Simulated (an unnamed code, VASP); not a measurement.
Two plane-wave programs on Sc3B2P

The input INCAR:

```
PREC = Accurate
ENCUT = 600
EDIFF = 1E-6
ISMEAR = 0
SIGMA = 0.1
LREAL = False
LASPH = True
NELM = 60
ALGO = Fast
ISIF = 3
LWAVE = False
LCHARG = False
GGA = PE
IBRION = 2
NSW = 100
EDIFFG = -0.01
```

File KPOINTS:

```
Automatic mesh
0
Gamma
  6 6 12
```

POSCAR

```
Sc3B2P
1.0
    6.3986066419      0.0000000000      0.0000000000
   -3.1993033210      5.5413559007      0.0000000000
    0.0000000000      0.0000000000      3.0195776158
Sc B P
3 2 1
Direct
    0.0000000000      0.5000000000      0.0000000000
    0.5000000000      0.5000000000      0.0000000000
    0.5000000000      0.0000000000      0.0000000000
    0.6666666667      0.3333333333      0.5000000000
    0.3333333333      0.6666666667      0.5000000000
    0.0000000000      0.0000000000      0.5000000000
```

Input for the unnamed code:

```yaml
crystal:
  lattice:
    - [6.3986066419, 0.0, 0.0]
    - [-3.199303321, 5.5413559007, 0.0]
    - [0.0, 0.0, 3.0195776158]
  atoms:
    - { symbol: Sc, position: [0.0, 0.5, 0.0] }
    - { symbol: Sc, position: [0.5, 0.5, 0.0] }
    - { symbol: Sc, position: [0.5, 0.0, 0.0] }
    - { symbol: B, position: [0.6666666667, 0.3333333333, 0.5] }
    - { symbol: B, position: [0.3333333333, 0.6666666667, 0.5] }
    - { symbol: P, position: [0.0, 0.0, 0.5] }
basis:
  ecutwfc: 420
kpoints:
  mp_grid: { grid: [6, 6, 12] }
hamiltonian:
  xc: pbe
scf:
  occupations: { method: gaussian, width: 0.1 }
output:
  forces: true
  stress: true
  eigenvalues: true
  write_density: true
  write_potential: true
  elf: true
  volumetric_format: npy
relax:
  adjacent_minimum: "off"
  f_tol: 0.01
  max_steps: 80
  cell: { stress_tol: 0.05 }
```

Change from the starting cell: species swapped into the HoB2Rh3 type (P6/mmm, No. 191).

Alike in both runs: task relaxation of cell and atoms; functional PBE; k mesh 6 × 6 × 12; occupations gaussian, width 0.1 eV; no spin polarisation.

|  | VASP | unnamed code |
| --- | --- | --- |
| version | VASP 6.6.1 | unnamed code |
| potentials or method | VASP PAW PBE potentials, release 64 (Sc_sv, B, P) | scalar-relativistic, plane waves, PAW |
| plane-wave cutoff (eV) | 600 | 420 |
| valence electrons in the cell | 44 | 44 |

|  | VASP | unnamed code | unnamed code less VASP |
| --- | --- | --- | --- |
| gap on the k mesh at the Fermi level, each at its own relaxed structure (eV) | none | none | - |
| relaxed volume (Å³/atom) | 17.88 | 17.82 | -0.061 |
| relaxed length of the cell vector where the two differ most in proportion (Å) | 6.389 | 6.378 | -0.0109 |

A gap of «none» marks a metal or a gap that the smearing closes.

How long it took:

- unnamed code: 70 s of wall time on 1 thread of an Intel Xeon at 2.5 GHz (Skylake/Cascade Lake), started by `dft run input.yaml --threads 1 --pin off --max-ram 2560MiB --backend cpu --events-out ev --progress --plain --runs-dir out`.

Each run was timed once on a host shared with other jobs, which can slow it. The unnamed code's time covers its whole relaxation, of 3 steps. The unnamed code was a development build.
